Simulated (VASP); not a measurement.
# CmBi: single point with PBE+U

CmBi:

```
Cm Bi
1.0
     0.00000    3.24112    3.24112
     3.24112    0.00000    3.24112
     3.24112    3.24112    0.00000
Cm Bi
1 1
Direct
  0.50000 0.50000 0.50000
  0.00000 0.00000 0.00000
```

```
Program                : VASP 6.6.1
Task                   : single point
Functional             : PBE
Potentials or basis    : VASP PAW PBE potentials, release 64 (Cm, Bi_d)
Cutoff                 : 520 eV
k mesh                 : 12 × 12 × 12
Occupations            : gaussian, width 0.1 eV
Spin                   : collinear spin
Starting moments       : [7.65, -0.11] μB
Hubbard terms          : Cm f U = 4.0 eV
Dipole correction      : no
Further INCAR settings : ALGO = Normal; EDIFF = 1e-07; NBANDS = 28
```

```
Pressure                                              : -0.1 GPa
Band gap on the k mesh                                : zero (filled and empty bands overlap)
Net moment                                            : 7.02 μB per cell
Site moments                                          : Cm +6.91; Bi -0.11 μB
Valence electrons inside the program's atomic spheres : Cm 16.03; Bi 13.04
```

Levels at points of the mesh, in eV from the Fermi level:
Spin up:
```
           k point  band 16  band 17  band 18  band 19  band 20  band 21  band 22  band 23  band 24  band 25
(0.00, 0.00, 0.00)    -5.33    -5.33     0.82     0.82     0.82     1.06     1.06     1.06     1.31     1.62
(0.50, 0.00, 0.00)    -5.33    -5.29    -4.41    -1.91    -1.91     2.46     2.55     2.55     3.15     6.45
(0.50, 0.50, 0.00)    -5.37    -5.35    -2.40    -0.63    -0.32    -0.32     1.36     2.49     3.33     3.33
```
Spin down:
```csv
k point,band 10,band 11,band 12,band 13,band 14,band 15,band 16,band 17
"(0.00, 0.00, 0.00)",-11.06,0.18,0.18,0.18,1.73,1.73,1.73,1.82
"(0.50, 0.00, 0.00)",-9.88,-4.12,-1.60,-1.60,1.90,2.28,2.28,2.46
"(0.50, 0.50, 0.00)",-10.32,-2.20,-0.59,-0.59,0.05,2.19,2.32,2.33
```

Eigenvalues of the final occupation matrices:
| site | spin | trace | eigenvalues |
| --- | --- | --- | --- |
| site 1 f | 1 | 6.93 | 0.99 0.99 0.99 0.99 0.99 0.99 0.99 |
| site 1 f | 2 | 0.06 | 0.00 0.01 0.01 0.01 0.01 0.01 0.01 |

Wall time 7.5 min on 1 thread of Intel(R) Xeon(R) Platinum 8259CL CPU @ 2.50GHz (Skylake/Cascade Lake), on a shared host, peak memory 0.41 GiB.

Caveat: the magnetic or orbital state may not be the lowest; spin-orbit coupling is left out, which moves the levels of the heavy elements; the U is typed as a test and isn't derived for this compound.
